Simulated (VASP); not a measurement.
# AgCl (Pm-3m) in VASP: a series of runs, part 2 of 3

VASP 6.6.1.

## Step 4: Electric field gradients, PBEsol (19.44 Å³/atom)

This run uses another cell than the first one, of 19.44 Å³/atom.

INCAR

```
  PREC = Accurate
  ENCUT = 520
  EDIFF = 1E-8
  ISMEAR = -1
  SIGMA = 0.01
  LREAL = False
  LASPH = True
  NELM = 100
  ALGO = Normal
  ISIF = 2
  LWAVE = False
  LCHARG = False
  GGA = PS
  LEFG = True
  NBANDS = 16
```

KPOINTS

```
Automatic mesh
0
Gamma
  9 9 9
```

POSCAR

```
AgCl
1.0
    3.3875622702      0.0000000000      0.0000000000
    0.0000000000      3.3875622702      0.0000000000
    0.0000000000      0.0000000000      3.3875622702
Ag Cl
1 1
Direct
    0.0000000000      0.0000000000      0.0000000000
    0.5000000000      0.5000000000      0.5000000000
```

Potentials or basis: VASP PAW PBE potentials, release 64 (Ag, Cl).

Command:

```console
> cat potpaw_PBE.64/Ag/POTCAR potpaw_PBE.64/Cl/POTCAR > POTCAR
> mpirun -np 1 vasp_std > vasp.out
```

OUTCAR:

```text
PREC = Accurate
   ENCUT = 520
   EDIFF = 1E-8
   ISMEAR = -1
   LREAL = False
   LASPH = True
   NELM = 100
   ISIF = 2
   GGA = PS

 ion  position               nearest neighbor table
   1  0.000  0.000  0.000-   2 2.93   2 2.93   2 2.93   2 2.93   2 2.93   2 2.93   2 2.93   2 2.93

   2  0.500  0.500  0.500-   1 2.93   1 2.93   1 2.93   1 2.93   1 2.93   1 2.93   1 2.93   1 2.93

  LATTYP: Found a simple cubic cell.
 ALAT       =     3.3875622702

  Lattice vectors:

 A1 = (   3.3875622702,   0.0000000000,   0.0000000000)
 A2 = (   0.0000000000,   3.3875622702,   0.0000000000)
 A3 = (   0.0000000000,   0.0000000000,   3.3875622702)

Analysis of symmetry for initial positions (statically):
=====================================================================
 Subroutine PRICEL returns:
 Original cell was already a primitive cell.

 Routine SETGRP: Setting up the symmetry group for a
 simple cubic supercell.

 Subroutine GETGRP returns: Found 48 space group operations
 (whereof 48 operations were pure point group operations)
 out of a pool of 48 trial point group operations.

The static configuration has the point symmetry O_h .

Analysis of symmetry for dynamics (positions and initial velocities):
=====================================================================
 Subroutine PRICEL returns:
 Original cell was already a primitive cell.

 Routine SETGRP: Setting up the symmetry group for a
 simple cubic supercell.

 Subroutine GETGRP returns: Found 48 space group operations
 (whereof 48 operations were pure point group operations)
 out of a pool of 48 trial point group operations.

The dynamic configuration has the point symmetry O_h .

 Subroutine INISYM returns: Found 48 space group operations
 (whereof 48 operations are pure point group operations),
 and found     1 'primitive' translations

----------------------------------------------------------------------------------------

                                     Primitive cell

  volume of cell :      38.8742

  direct lattice vectors                    reciprocal lattice vectors
     3.387562270  0.000000000  0.000000000     0.295197526  0.000000000  0.000000000
     0.000000000  3.387562270  0.000000000     0.000000000  0.295197526  0.000000000
     0.000000000  0.000000000  3.387562270     0.000000000  0.000000000  0.295197526

  length of vectors
     3.387562270  3.387562270  3.387562270     0.295197526  0.295197526  0.295197526

  position of ions in fractional coordinates (direct lattice)
     0.000000000  0.000000000  0.000000000
     0.500000000  0.500000000  0.500000000

  ion indices of the primitive-cell ions
   primitive index   ion index
                 1           1
                 2           2

----------------------------------------------------------------------------------------

 KPOINTS: Automatic mesh

Automatic generation of k-mesh.
[... 72 lines left out ...]
   ISIF   =      2    stress and relaxation
   ISYM   =      2    0-nonsym 1-usesym 2-fastsym
   POTIM  = 0.5000    time-step for ionic-motion
   TEBEG  =    0.0;   TEEND  =   0.0 temperature during run
   PSTRESS=    0.0 pullay stress
   NELECT =      18.0000    total number of electrons
   NUPDOWN=      -1.0000    fix difference up-down
   EMIN   =  10.00;   EMAX   =-10.00  energy-range for DOS
   EFERMI =   0.00;   METHOD = LEGACY
   ISMEAR =    -1;   SIGMA  =   0.01  broadening in eV -4-tet -1-fermi 0-gaus
   EFERMI_NEDOS =   21; number of points for ismear=-14 and -15
   IALGO  =     38    algorithm
   IMIX   =      4    mixing-type and parameters
     AMIX     =   0.40;   BMIX     =  1.00
     AMIX_MAG =   1.60;   BMIX_MAG =  1.00
  volume/ion in A,a.u.               =      19.44       131.17
  Fermi-wavevector in a.u.,A,eV,Ry     =   1.266519  2.393374 21.824703  1.604070
  Thomas-Fermi vector in A             =   2.399715
   LORBIT       =      0    0 simple, 1 ext, 2 COOP (PROOUT), +10 PAW based schemes
   GGA     = PS    functional components
   LHFCALC =     F    Hartree Fock is set to
   AEXX    =    0.0000 exact exchange contribution
   IVDW    =     0    specifies the selected vdW correction
   LEPSILON=     F    determine dielectric tensor
   LRPA    =     F    only Hartree local field effects (RPA)
 non-spin polarized calculation
  energy-cutoff  :      520.00
  volume of cell :       38.87
 maximum number of plane-waves:      1058
 NGX is ok and might be reduce to    28

 number of electron      18.0000000 magnetization

 Free energy of the ion-electron system (eV)
  ---------------------------------------------------
  ext. energy  EPLUGINS =         0.00000000
  ---------------------------------------------------
  free energy    TOTEN  =        -5.80285704 eV

  energy without entropy =       -5.80285704  energy(sigma->0) =       -5.80285704

 E-fermi :   4.5146     XC(G=0): -10.8353

 val. band max:        4.2742303854   @ k =   0.4444   0.0000   0.0000
 cond. band min:       4.7309838653   @ k =   0.0000   0.0000   0.0000
 fundamental gap:      0.4567534798
 Fermi energy:         4.5145768537

 k-point     1 :       0.0000    0.0000    0.0000
  band No.  band energies     occupation
      1     -10.5251      2.00000
      2       1.3741      2.00000
      3       1.3741      2.00000
      4       2.4181      2.00000
      5       2.4181      2.00000
      6       2.4181      2.00000
[... 433 lines left out ...]
      3       0.5122      2.00000
      4       1.7464      2.00000
      5       1.9207      2.00000
      6       2.1361      2.00000
[... 8 lines left out ...]
     15      18.3853      0.00000
     16      20.4447      0.00000

 [... further k-points ...]

------------------------ aborting loop because EDIFF is reached ----------------------------------------

  FORCE on cell =-STRESS in cart. coord.  units (eV):
  Direction    XX          YY          ZZ          XY          YZ          ZX
  --------------------------------------------------------------------------------------
  -------------------------------------------------------------------------------------
  Total       -0.7127253     -0.7127253     -0.7127253      0.0000000      0.0000000     -0.0000000
  in kB      -29.3745280    -29.3745280    -29.3745280      0.0000000      0.0000000     -0.0000000
  external PRESSURE =     -29.3745280 kB  Pullay stress =       0.0000000 kB

 VOLUME and BASIS-vectors are now :
 -----------------------------------------------------------------------------
  energy-cutoff  :      520.00
  volume of cell :       38.87
      direct lattice vectors                 reciprocal lattice vectors
     3.387562270  0.000000000  0.000000000     0.295197526  0.000000000  0.000000000
     0.000000000  3.387562270  0.000000000     0.000000000  0.295197526  0.000000000
     0.000000000  0.000000000  3.387562270     0.000000000  0.000000000  0.295197526

 POSITION                                       TOTAL-FORCE (eV/Angst)
 -----------------------------------------------------------------------------------
      0.00000      0.00000      0.00000         0.000000      0.000000      0.000000
      1.69378      1.69378      1.69378         0.000000      0.000000      0.000000
 -----------------------------------------------------------------------------------
    total drift:                               -0.000000      0.000000      0.000000

  FREE ENERGIE OF THE ION-ELECTRON SYSTEM (eV)
  ---------------------------------------------------
  free  energy   TOTEN  =        -5.8028570417 eV

  energy  without entropy=       -5.8028570417  energy(sigma->0) =       -5.80285704

 Electric field gradients (V/A^2)
---------------------------------------------------------------------
 ion       V_xx      V_yy      V_zz      V_xy      V_xz      V_yz
---------------------------------------------------------------------
   1      -0.000    -0.000     0.000     0.000    -0.000    -0.000
   2       0.000    -0.000     0.000    -0.000     0.000     0.000
---------------------------------------------------------------------

 Electric field gradients after diagonalization (V/A^2)
 (convention: |V_zz| > |V_xx| > |V_yy|)
----------------------------------------------------------------------
 ion       V_xx      V_yy      V_zz     asymmetry (V_yy - V_xx)/ V_zz
----------------------------------------------------------------------
   1      -0.000    -0.000     0.000       0.174
   2       0.000    -0.000     0.000      -0.730
----------------------------------------------------------------------

           NMR quadrupolar parameters

 Cq : quadrupolar parameter    Cq=e*Q*V_zz/h
 eta: asymmetry parameters     (V_yy - V_xx)/ V_zz
 Q  : nuclear electric quadrupole moment in mb (millibarn)
----------------------------------------------------------------------
 ion       Cq(MHz)       eta       Q (mb)
----------------------------------------------------------------------
   1       0.000       0.174       1.000
   2       0.000      -0.730       1.000
----------------------------------------------------------------------
```

OSZICAR:

```text
N       E                     dE             d eps       ncg     rms          rms(c)
DAV:   1     0.982090782444E+02    0.98209E+02   -0.86430E+03  1128   0.102E+03
DAV:   2    -0.269639301173E+01   -0.10091E+03   -0.92557E+02  1424   0.224E+02
DAV:   3    -0.605311132648E+01   -0.33567E+01   -0.33487E+01  1368   0.436E+01
DAV:   4    -0.607428788184E+01   -0.21177E-01   -0.21175E-01  1392   0.372E+00
DAV:   5    -0.607453311048E+01   -0.24523E-03   -0.24523E-03  1440   0.391E-01    0.643E+00
DAV:   6    -0.581284114448E+01    0.26169E+00   -0.42613E-01  1360   0.936E+00    0.427E+00
DAV:   7    -0.580683233625E+01    0.60088E-02   -0.97889E-02  1184   0.205E+00    0.216E+00
DAV:   8    -0.580309781189E+01    0.37345E-02   -0.64113E-03  1368   0.787E-01    0.367E-01
DAV:   9    -0.580283483407E+01    0.26298E-03   -0.53859E-04  1440   0.367E-01    0.682E-02
DAV:  10    -0.580285547792E+01   -0.20644E-04   -0.76628E-05  1272   0.875E-02    0.294E-02
DAV:  11    -0.580285709001E+01   -0.16121E-05   -0.13548E-06  1432   0.102E-02    0.258E-03
DAV:  12    -0.580285710497E+01   -0.14956E-07   -0.37608E-07  1376   0.502E-03    0.129E-03
DAV:  13    -0.580285708866E+01    0.16308E-07   -0.43232E-08  1224   0.168E-03    0.102E-03
DAV:  14    -0.580285704329E+01    0.45373E-07   -0.65464E-09   696   0.573E-04    0.291E-04
DAV:  15    -0.580285704166E+01    0.16262E-08   -0.91966E-10   608   0.324E-04
   1 F= -.58028570E+01 E0= -.58028570E+01  d E =-.551134E-12
```

stdout:

```text
POSCAR found type information on POSCAR AgCl
 POSCAR found :  2 types and       2 ions
 scaLAPACK will be used
 -----------------------------------------------------------------------------
|                                                                             |
|                                                                             |
|     You enforced a specific xc type in the INCAR file but a different       |
|     I HOPE YOU KNOW WHAT YOU ARE DOING!                                     |
|                                                                             |
 -----------------------------------------------------------------------------

 LDA part: xc-table for (Slater+PW92), standard interpolation
 POSCAR, INCAR and KPOINTS ok, starting setup
 FFT: planning ... GRIDC
 FFT: planning ... GRID_SOFT
 FFT: planning ... GRID
 WAVECAR not read
 entering main loop
ion   1

ion   2
```

Run time: 9.5 s. Hardware: 1 thread of Intel Xeon 6975P-C (Granite Rapids), shared host; peak memory 0.16 GiB.

What came out:

```yaml
Free_energy: -5.8029 eV
Pressure: -2.9 GPa
Band_gap_on_the_k_mesh: 0.46 eV (least direct gap 2.08 eV)
Largest_electric_field_gradient_by_atom: under 0.05 V/Å² on every atom
```

Levels at points of the mesh, in eV from the valence-band top:
```tsv
k point	band 5	band 6	band 7	band 8	band 9	band 10	band 11	band 12	band 13	band 14
(0.00, 0.00, 0.00)	-1.86	-1.86	-1.62	-1.62	-1.62	0.46	9.28	9.28	13.84	13.84
```

Caveat: semilocal functionals underestimate gaps, and a narrow one can read as zero; the PAW data sets were made with another functional, which shifts forces and pressure a little; an odd mesh through Γ misses points on the zone boundary, where band edges can lie.

## Step 5: Electric field gradients, PBEsol (19.44 Å³/atom)

This run uses another cell than the first one, of 19.44 Å³/atom.

INCAR

```
SYSTEM = AgCl
PREC = Accurate ; ENCUT = 520
EDIFF = 1E-8 ; ISMEAR = -1
SIGMA = 0.01 ; LREAL = .FALSE.
LASPH = .TRUE. ; NELM = 100
ALGO = Normal ; ISIF = 2
LWAVE = .FALSE. ; LCHARG = .FALSE.
GGA = PS ; LEFG = .TRUE.
NBANDS = 16
```

KPOINTS

```
regular mesh
0
G
  9 9 9
  0 0 0
```

POSCAR is that of step 4.

Potentials or basis: VASP PAW PBE potentials, release 64 (Ag, Cl).

Command:

```console
> cat potpaw_PBE.64/Ag/POTCAR potpaw_PBE.64/Cl/POTCAR > POTCAR
> mpirun -np 1 vasp_std > vasp.out
```

OUTCAR:

```text
SYSTEM = AgCl
   PREC = Accurate
   ENCUT = 520
   EDIFF = 1E-8
   ISMEAR = -1
   LREAL = .FALSE.
   LASPH = .TRUE.
   NELM = 100
   ISIF = 2
   GGA = PS

 ion  position               nearest neighbor table
   1  0.000  0.000  0.000-   2 2.93   2 2.93   2 2.93   2 2.93   2 2.93   2 2.93   2 2.93   2 2.93

   2  0.500  0.500  0.500-   1 2.93   1 2.93   1 2.93   1 2.93   1 2.93   1 2.93   1 2.93   1 2.93

  LATTYP: Found a simple cubic cell.
 ALAT       =     3.3875622702

  Lattice vectors:

 A1 = (   3.3875622702,   0.0000000000,   0.0000000000)
 A2 = (   0.0000000000,   3.3875622702,   0.0000000000)
 A3 = (   0.0000000000,   0.0000000000,   3.3875622702)

Analysis of symmetry for initial positions (statically):
=====================================================================
 Subroutine PRICEL returns:
 Original cell was already a primitive cell.

 Routine SETGRP: Setting up the symmetry group for a
 simple cubic supercell.

 Subroutine GETGRP returns: Found 48 space group operations
 (whereof 48 operations were pure point group operations)
 out of a pool of 48 trial point group operations.

The static configuration has the point symmetry O_h .

Analysis of symmetry for dynamics (positions and initial velocities):
=====================================================================
 Subroutine PRICEL returns:
 Original cell was already a primitive cell.

 Routine SETGRP: Setting up the symmetry group for a
 simple cubic supercell.

 Subroutine GETGRP returns: Found 48 space group operations
 (whereof 48 operations were pure point group operations)
 out of a pool of 48 trial point group operations.

The dynamic configuration has the point symmetry O_h .

[... 159 lines left out ...]
      5       2.4181      2.00000
      6       2.4181      2.00000
[... 433 lines left out ...]
      3       0.5122      2.00000
      4       1.7464      2.00000
      5       1.9207      2.00000
      6       2.1361      2.00000
[... 8 lines left out ...]
     15      18.3853      0.00000
     16      20.4447      0.00000

 [... further k-points ...]

------------------------ aborting loop because EDIFF is reached ----------------------------------------

  FORCE on cell =-STRESS in cart. coord.  units (eV):
  Direction    XX          YY          ZZ          XY          YZ          ZX
  --------------------------------------------------------------------------------------
  -------------------------------------------------------------------------------------
  Total       -0.7127253     -0.7127253     -0.7127253      0.0000000      0.0000000     -0.0000000
  in kB      -29.3745280    -29.3745280    -29.3745280      0.0000000      0.0000000     -0.0000000
  external PRESSURE =     -29.3745280 kB  Pullay stress =       0.0000000 kB

 VOLUME and BASIS-vectors are now :
 -----------------------------------------------------------------------------
  energy-cutoff  :      520.00
  volume of cell :       38.87
      direct lattice vectors                 reciprocal lattice vectors
     3.387562270  0.000000000  0.000000000     0.295197526  0.000000000  0.000000000
     0.000000000  3.387562270  0.000000000     0.000000000  0.295197526  0.000000000
     0.000000000  0.000000000  3.387562270     0.000000000  0.000000000  0.295197526

 POSITION                                       TOTAL-FORCE (eV/Angst)
 -----------------------------------------------------------------------------------
      0.00000      0.00000      0.00000         0.000000      0.000000      0.000000
      1.69378      1.69378      1.69378         0.000000      0.000000      0.000000
 -----------------------------------------------------------------------------------
    total drift:                               -0.000000      0.000000      0.000000

  FREE ENERGIE OF THE ION-ELECTRON SYSTEM (eV)
  ---------------------------------------------------
  free  energy   TOTEN  =        -5.8028570417 eV

  energy  without entropy=       -5.8028570417  energy(sigma->0) =       -5.80285704

 Electric field gradients (V/A^2)
---------------------------------------------------------------------
 ion       V_xx      V_yy      V_zz      V_xy      V_xz      V_yz
---------------------------------------------------------------------
   1      -0.000    -0.000     0.000     0.000    -0.000    -0.000
   2       0.000    -0.000     0.000    -0.000     0.000     0.000
---------------------------------------------------------------------

 Electric field gradients after diagonalization (V/A^2)
 (convention: |V_zz| > |V_xx| > |V_yy|)
----------------------------------------------------------------------
 ion       V_xx      V_yy      V_zz     asymmetry (V_yy - V_xx)/ V_zz
----------------------------------------------------------------------
   1      -0.000    -0.000     0.000       0.174
   2       0.000    -0.000     0.000      -0.730
----------------------------------------------------------------------

           NMR quadrupolar parameters

 Cq : quadrupolar parameter    Cq=e*Q*V_zz/h
 eta: asymmetry parameters     (V_yy - V_xx)/ V_zz
 Q  : nuclear electric quadrupole moment in mb (millibarn)
----------------------------------------------------------------------
 ion       Cq(MHz)       eta       Q (mb)
----------------------------------------------------------------------
   1       0.000       0.174       1.000
   2       0.000      -0.730       1.000
----------------------------------------------------------------------
```

Wall time 9.3 s (1 thread of Intel Xeon 6975P-C (Granite Rapids), shared host); peak memory 0.16 GiB.

Results:

```yaml
Free_energy: -5.8029 eV
Pressure: -2.9 GPa
Band_gap_on_the_k_mesh: 0.46 eV (least direct gap 2.08 eV)
Largest_electric_field_gradient_by_atom: under 0.05 V/Å² on every atom
```

Levels at points of the mesh, in eV from the valence-band top:
| k point | band 6 | band 7 | band 8 | band 9 | band 10 | band 11 | band 12 | band 13 |
| --- | --- | --- | --- | --- | --- | --- | --- | --- |
| (0.00, 0.00, 0.00) | -1.86 | -1.62 | -1.62 | -1.62 | 0.46 | 9.28 | 9.28 | 13.84 |

Caveat: semilocal functionals underestimate gaps, and a narrow one can read as zero; the PAW data sets were made with another functional, which shifts forces and pressure a little; an odd mesh through Γ misses points on the zone boundary, where band edges can lie.

(Part 2 of 3 ends here.)
